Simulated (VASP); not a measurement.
Wanted: the native input for a VASP 6.6.1 run.

```
Task                   : single point
Functional             : PBE
Dispersion             : D3(BJ)
Potentials or basis    : VASP PAW PBE potentials, release 64 (In_d, Sb, Cl, H)
Cutoff                 : 400 eV
k mesh                 : 6 × 6 × 1
Occupations            : gaussian, width 0.05 eV
Spin                   : no spin polarisation
Dipole correction      : yes
Further INCAR settings : ALGO = Normal; EDIFF = 1e-06; NBANDS = 21; NELMDL = -8
```

The structure of InSbHCl lies in POSCAR:

```
InSbHCl
1.0
    4.6453219063      0.0000000000      0.0000000000
   -2.3226609532      4.0229667796      0.0000000000
    0.0000000000      0.0000000000     18.7745581424
In Sb Cl H
1 1 1 1
Direct
    0.3333333333      0.6666666667      0.2543100139
    0.6666666667      0.3333333333      0.2130542817
   -0.0886161929      0.0886161929      0.3927952970
    0.0886161929     -0.0886161929      0.3927952970
```

These files were run (other wordings do the same):

INCAR

```
SYSTEM = InSbHCl
PREC     = Accurate       ! precision mode
ENCUT    = 400            ! plane-wave cutoff, eV
EDIFF    = 1E-6           ! SCF threshold, eV
ISMEAR   = 0              ! smearing method
SIGMA    = 0.05           ! smearing width, eV
LREAL    = .FALSE.        ! projectors in reciprocal space
LASPH    = .TRUE.         ! aspherical terms in the spheres
NELM     = 120            ! most SCF steps
ALGO     = Normal         ! electronic algorithm
ISIF     = 2              ! what is computed and relaxed
LWAVE    = .FALSE.        ! write WAVECAR
LCHARG   = .FALSE.        ! write CHGCAR
LDIPOL   = .TRUE.       
IDIPOL   = 3            
DIPOL    = 0.5 0.5 0.313
GGA      = PE             ! functional
IVDW     = 12             ! dispersion correction
NBANDS   = 21             ! bands
GGA_COMPAT= .FALSE.      
NELMDL   = -8
```

KPOINTS

```
regular mesh
0
G
  6 6 1
  0 0 0
```

Potentials or basis: VASP PAW PBE potentials, release 64 (In_d, Sb, Cl, H).

Run with:

```bash
$ cat potpaw_PBE.64/In_d/POTCAR potpaw_PBE.64/Sb/POTCAR potpaw_PBE.64/Cl/POTCAR potpaw_PBE.64/H/POTCAR > POTCAR
$ mpirun -np 1 vasp_std > vasp.out
```

Results of the run:

The largest force is 2.704 eV/Å and the band gap on the k mesh is 0.71 eV. The dispersion energy per atom is -0.122 eV.

Caveat: semilocal functionals underestimate gaps, and a narrow one can read as zero; spin-orbit coupling is left out, which moves the levels of the heavy elements.

Run time: 3.9 min on 1 thread of Intel(R) Xeon(R) Processor (Emerald Rapids) (shared host), peak memory 0.37 GiB.
